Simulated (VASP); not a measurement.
Wanted: the native input for a VASP 6.6.1 run.

```
Task                   : single point
Functional             : RPBE
Potentials or basis    : VASP PAW PBE potentials, release 64 (Ga_d, N)
Cutoff                 : 520 eV
k mesh                 : 1 × 1 × 1
Occupations            : gaussian, width 0.03 eV
Spin                   : no spin polarisation
Dipole correction      : no
Further INCAR settings : LREAL = Auto; ALGO = Normal; EDIFF = 1e-06; NBANDS = 366; NELMDL = -8
```

The structure of GaN lies in POSCAR:

```
GaN
1.0
    9.5670000000      0.0000000000      0.0000000000
    0.0000000000     10.3700000000      0.0000000000
    0.0000000000      0.0000000000     21.9440950296
Ga N
36 36
Direct
    0.1666666700      0.0000000000      0.1139258600
    0.0000000000      0.2500000000      0.1558772400
    0.0000020800      0.0062096500      0.2415676000
    0.1666682800      0.2570500500      0.2812766700
    0.1666769900      0.0041944700      0.3711771700
    0.0000083200      0.2710041200      0.3973162500
    0.1666666700      0.5000000000      0.1139258600
    0.0000000000      0.7500000000      0.1558772400
    0.0000050500      0.5062103500      0.2415629700
    0.1666629900      0.7570261100      0.2812818000
    0.1666563700      0.5041975500      0.3711939400
   -0.0000058200      0.7710942700      0.3973355800
    0.5000000000      0.0000000000      0.1139258600
    0.3333333300      0.2500000000      0.1558772400
    0.3333362100      0.0062093400      0.2415680900
    0.5000031000      0.2570341000      0.2812759700
    0.5000143500      0.0042007300      0.3711919300
    0.3333378900      0.2710411300      0.3973158500
    0.5000000000      0.5000000000      0.1139258600
    0.3333333300      0.7500000000      0.1558772400
    0.3333346700      0.5062144700      0.2415636400
    0.5000014700      0.7570449700      0.2812751100
    0.4999987500      0.5041952400      0.3711765600
    0.3333376000      0.7710542700      0.3973232000
    0.8333333300      0.0000000000      0.1139258600
    0.6666666700      0.2500000000      0.1558772400
    0.6666724600      0.0062096900      0.2415683400
    0.8333347800      0.2570426800      0.2812762500
    0.8333220600      0.0041984200      0.3711856000
    0.6666753300      0.2710839100      0.3973208400
    0.8333333300      0.5000000000      0.1139258600
    0.6666666700      0.7500000000      0.1558772400
    0.6666735700      0.5062148400      0.2415614400
    0.8333388600      0.7570345200      0.2812790400
    0.8333570300      0.5041925700      0.3711823500
    0.6666670100      0.7710162700      0.3973224600
    0.1666666700      0.1885000000      0.1139258600
    0.0000000000      0.4385000000      0.1558772400
    0.0000022600      0.1933114000      0.2426857000
    0.1666707700      0.4445952700      0.2822241900
    0.1666783300      0.1918399000      0.3686484100
    0.0000059300      0.4451968500      0.4085408100
    0.1666666700      0.6885000000      0.1139258600
    0.0000000000      0.9385000000      0.1558772400
    0.0000001000      0.6933106800      0.2426833900
    0.1666680900      0.9445738300      0.2822207400
    0.1666500800      0.6918598700      0.3686715200
    0.0000031200      0.9452982700      0.4085588800
    0.5000000000      0.1885000000      0.1139258600
    0.3333333300      0.4385000000      0.1558772400
    0.3333340900      0.1933123800      0.2426851700
    0.5000069200      0.4445815200      0.2822164200
    0.5000158500      0.1918594800      0.3686607800
    0.3333356600      0.4452342300      0.4085326700
    0.5000000000      0.6885000000      0.1139258600
    0.3333333300      0.9385000000      0.1558772400
    0.3333324500      0.6933128900      0.2426851400
    0.5000052500      0.9445877000      0.2822205100
    0.4999907200      0.6918450200      0.3686541200
    0.3333456500      0.9452513100      0.4085453200
    0.8333333300      0.1885000000      0.1139258600
    0.6666666700      0.4385000000      0.1558772400
    0.6666705700      0.1933134100      0.2426822800
    0.8333361000      0.4445891800      0.2822203800
    0.8333195600      0.1918519300      0.3686543100
    0.6666746700      0.4452772600      0.4085421900
    0.8333333300      0.6885000000      0.1139258600
    0.6666666700      0.9385000000      0.1558772400
    0.6666682200      0.6933112000      0.2426850600
    0.8333393800      0.9445802700      0.2822199700
    0.8333543000      0.6918475400      0.3686635000
    0.6666706800      0.9452123200      0.4085393600
```

These files were run (other wordings do the same):

INCAR

```
  PREC = Accurate
  ENCUT = 520
  EDIFF = 1E-6
  ISMEAR = 0
  SIGMA = 0.03
  LREAL = Auto
  LASPH = True
  NELM = 120
  ALGO = Normal
  ISIF = 2
  LWAVE = False
  LCHARG = False
  GGA = RP
  NBANDS = 366
  GGA_COMPAT = False
  NELMDL = -8
```

KPOINTS

```
Automatic mesh
0
Gamma
  1 1 1
```

Potentials or basis: VASP PAW PBE potentials, release 64 (Ga_d, N).

Command:

```sh
$ cat potpaw_PBE.64/Ga_d/POTCAR potpaw_PBE.64/N/POTCAR > POTCAR
$ mpirun -np 1 vasp_gam > vasp.out
```

Results of the run:

- Largest force: 2.283 eV/Å
- Band gap on the k mesh: 0.72 eV

Caveat: the k points lie up to 0.66 Å⁻¹ apart; the PAW data sets were made with another functional, which shifts forces and pressure a little.

Wall time 34 min on 1 thread of Intel(R) Xeon(R) 6975P-C (Granite Rapids), with other jobs on the host, peak memory 1.7 GiB.
